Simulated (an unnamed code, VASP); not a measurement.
# NbW2: VASP beside the unnamed code

Contents of INCAR:

```
PREC     = Accurate       # precision mode
ENCUT    = 600            # plane-wave cutoff, eV
EDIFF    = 1E-7           # SCF threshold, eV
ISMEAR   = 0              # smearing method
SIGMA    = 0.1            # smearing width, eV
LREAL    = False          # projectors in reciprocal space
LASPH    = True           # aspherical terms in the spheres
NELM     = 80             # most SCF steps
ALGO     = Fast           # electronic algorithm
ISIF     = 3              # what is computed and relaxed
LWAVE    = False          # write WAVECAR
LCHARG   = False          # write CHGCAR
GGA      = PE             # functional
IBRION   = 2              # ionic algorithm
NSW      = 100            # ionic steps
EDIFFG   = -0.01          # ionic threshold
```

The input KPOINTS:

```
Automatic mesh
0
Gamma
  12 12 18
```

Contents of POSCAR:

```
NbW2
1.0
    4.8033919858      0.0000000000      0.0000000000
   -2.4016959929      4.1598594840      0.0000000000
    0.0000000000      0.0000000000      2.5859111105
Nb W
1 2
Direct
    0.0000000000      0.0000000000      0.0000000000
    0.3333333333      0.6666666667      0.5000000000
    0.6666666667      0.3333333333      0.5000000000
```

Input for the unnamed code:

```yaml
crystal:
  lattice:
    - [4.8033919858, 0.0, 0.0]
    - [-2.4016959929, 4.159859484, 0.0]
    - [0.0, 0.0, 2.5859111105]
  atoms:
    - { symbol: Nb, position: [0.0, 0.0, 0.0] }
    - { symbol: W, position: [0.3333333333, 0.6666666667, 0.5] }
    - { symbol: W, position: [0.6666666667, 0.3333333333, 0.5] }
basis:
  ecutwfc: 420
kpoints:
  mp_grid: { grid: [12, 12, 18] }
hamiltonian:
  xc: pbe
scf:
  occupations: { method: gaussian, width: 0.1 }
output:
  forces: true
  stress: true
  eigenvalues: true
relax:
  adjacent_minimum: "off"
  f_tol: 0.01
  max_steps: 80
  cell: { stress_tol: 0.05 }
```

Alike in both runs: task relaxation of cell and atoms; functional PBE; k mesh 12 × 12 × 18; occupations gaussian, width 0.1 eV; no spin polarisation.

|  | VASP | unnamed code |
| --- | --- | --- |
| version | VASP 6.6.1 | unnamed code |
| potentials or method | VASP PAW PBE potentials, release 64 (Nb_sv, W_sv) | scalar-relativistic, plane waves, PAW |
| plane-wave cutoff (eV) | 600 | 420 |
| valence electrons in the cell | 41 | 41 |

|  | VASP | unnamed code | unnamed code less VASP |
| --- | --- | --- | --- |
| gap on the k mesh at the Fermi level, each at its own relaxed structure (eV) | none | none | - |
| relaxed volume (Å³/atom) | 17.20 | 17.19 | -0.014 |
| relaxed length of the cell vector where the two differ most in proportion (Å) | 2.610 | 2.608 | -0.0024 |

A gap of «none» marks a metal or a gap that the smearing closes.

Neither program's run includes spin-orbit coupling.

Cost of the runs:

|  | VASP | unnamed code |
| --- | --- | --- |
| wall time | not given | 35 s |
| run on | 1 core | 1 thread |
| processor | virtual AMD Turin | Intel Xeon 6975P-C (Granite Rapids) |
| launch command | `mpirun -np 1 vasp_std > vasp.out` | `dft run input.yaml --threads 1 --pin off --max-ram 2560MiB --backend cpu --events-out ev --progress --plain --runs-dir out` |

Each run was timed once on a host shared with other jobs, which can slow it. The unnamed code's time covers its whole relaxation, of 5 steps. The unnamed code was a development build. These times show the scale of the cost.
